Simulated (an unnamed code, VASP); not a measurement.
TiTe in VASP and in the unnamed code

```xyz
2
Lattice="0.0000 3.0501 3.0501 3.0501 0.0000 3.0501 3.0501 3.0501 0.0000" Properties=species:S:1:pos:R:3 pbc="T T T"
Ti    3.0501    3.0501    3.0501
Te    0.0000    0.0000    0.0000
```

Alike in both runs: task relaxation of cell and atoms; functional PBEsol; k mesh 8 × 8 × 8; occupations fermi-dirac, width 0.05 eV; no spin polarisation.

```csv
,VASP,unnamed code
version,VASP 6.6.1,unnamed code
potentials or method,"VASP PAW PBE potentials, release 64 (Ti_sv, Te)",unnamed-code PAW
plane-wave cutoff (eV),500,420
valence electrons in the cell,18,28
```

```tsv
	VASP	unnamed code	unnamed code less VASP
gap on the k mesh at the Fermi level, each at its own relaxed structure (eV)	none	none	-
relaxed volume (Å³/atom)	21.56	21.54	-0.024
relaxed cell length with the largest relative difference (Å)	3.936	3.935	-0.0015
```

VASP's potentials were made for PBE, not for PBEsol. A gap of «none» marks a metal or a gap that the smearing closes. VASP's potentials hold 18 valence electrons a cell and the unnamed code's 28, so a difference there can come from the potentials and not from the codes.

Spin-orbit coupling is off throughout. Noted on VASP's run: the volume moved by over 15 %; too few bands were computed for a metal, which touches its energy and stress. Noted on the unnamed code's run: the volume moved by over 15 %; the plane-wave basis is chosen anew once the cell has moved, so the energies of steps on either side of that aren't comparable.

Run times:

- unnamed code: 6.8 s of wall time on 2 threads of an Intel Xeon Platinum 8259CL (Skylake/Cascade Lake), started by `dft run input.yaml --threads 2 --pin off --max-ram 5632MiB --backend cpu --events-out ev --progress --plain --runs-dir out`.

Each run was timed once on a shared host, so it is rough. The unnamed code's time covers its whole relaxation, of 6 steps. The unnamed code was a development build.
